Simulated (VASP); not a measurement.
Write the native input for VASP 6.6.1 that does the following.

- Task: single point
- Functional: PBE
- Potentials or basis: VASP PAW PBE potentials, release 64 (Cu, O)
- Cutoff: 520 eV
- k mesh: 16 × 16 × 16
- Occupations: fermi-dirac, width 0.08 eV
- Spin: no spin polarisation
- Dipole correction: no
- Further INCAR settings: ALGO = Normal; EDIFF = 1e-06; NBANDS = 16

The structure of CuO (rocksalt type) lies in POSCAR:

```
CuO
1.0
    0.0000000000      2.0865528865      2.0865528865
    2.0865528865      0.0000000000      2.0865528865
    2.0865528865      2.0865528865      0.0000000000
Cu O
1 1
Direct
    0.0000000000      0.0000000000      0.0000000000
    0.5000000000      0.5000000000      0.5000000000
```

This cell differs from its parent crystal: volume scaled by 0.95.

The input as run:

INCAR

```
SYSTEM = CuO
ALGO = Normal ; EDIFF = 1E-6
ENCUT = 520 ; GGA = PE
ISIF = 2 ; ISMEAR = -1
LASPH = .TRUE. ; LCHARG = .TRUE.
LELF = .TRUE. ; LREAL = .FALSE.
LVHAR = .TRUE. ; LWAVE = .FALSE.
NBANDS = 16 ; NELM = 60
PREC = Accurate ; SIGMA = 0.08
```

KPOINTS

```
k-points
0
G
  16 16 16
  0 0 0
```

Potentials or basis: VASP PAW PBE potentials, release 64 (Cu, O).

The run is started by

```console
$ cat potpaw_PBE.64/Cu/POTCAR potpaw_PBE.64/O/POTCAR > POTCAR
$ mpirun -np 1 vasp_std > vasp.out
```

Results of the run:

```
Pressure : 10.6 GPa
```

Caveat: an odd number of electrons without spin polarisation forces a metal; a magnetic or distorted state may lie lower.

It took 58 s on 1 thread of Intel Xeon 8259CL, with other jobs on the host, peak memory 0.17 GiB.
